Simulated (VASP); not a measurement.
Wanted: the native input for a VASP 6.6.1 run.

* Task: single point
* Functional: BLYP
* Potentials or basis: VASP PAW PBE potentials, release 64 (Cr_pv)
* Cutoff: 500 eV
* k mesh: 17 × 17 × 17
* Occupations: fermi-dirac, width 0.1 eV
* Spin: no spin polarisation
* Dipole correction: no
* Further INCAR settings: ALGO = Normal; EDIFF = 1e-06; NBANDS = 12

The structure of Cr lies in POSCAR:

```
Cr
1.0
    0.0000000000      1.8555291162      1.8555291162
    1.8555291162      0.0000000000      1.8555291162
    1.8555291162      1.8555291162      0.0000000000
Cr
1
Direct
    0.0000000000      0.0000000000      0.0000000000
```

This isn't the form of Cr at room conditions, which is bcc.

The input as run:

INCAR

```
SYSTEM = Cr
AGGAC = 1.0 ; AGGAX = 1.0
ALDAC = 0.0 ; ALDAX = 1.0
ALGO = Normal ; EDIFF = 1E-6
ENCUT = 500 ; GGA = B5
GGA_COMPAT = .False. ; ISIF = 2
ISMEAR = -1 ; LASPH = .True.
LCHARG = .True. ; LELF = .True.
LREAL = .False. ; LVHAR = .True.
LWAVE = .False. ; NBANDS = 12
NELM = 120 ; PREC = Accurate
SIGMA = 0.1
```

KPOINTS

```
k-points
0
Gamma
  17 17 17
  0 0 0
```

Potentials or basis: VASP PAW PBE potentials, release 64 (Cr_pv).

Command:

```sh
$ cat potpaw_PBE.64/Cr_pv/POTCAR > POTCAR
$ mpirun -np 1 vasp_std > vasp.out
```

It gave:

The pressure is -8.0 GPa and the band gap on the k mesh is zero (bands 6 and 7 overlap by 2.66 eV).

Caveat: the cell stands under tension; an empty level that is flat over the whole mesh can mark a ghost state of the potentials, or a narrow d or f band; the PAW data sets were made with another functional, which shifts forces and pressure a little; the run has no spin polarisation.

Run time: 45 s on 1 thread of Intel Xeon 8259CL, with other jobs on the host, peak memory 0.14 GiB.
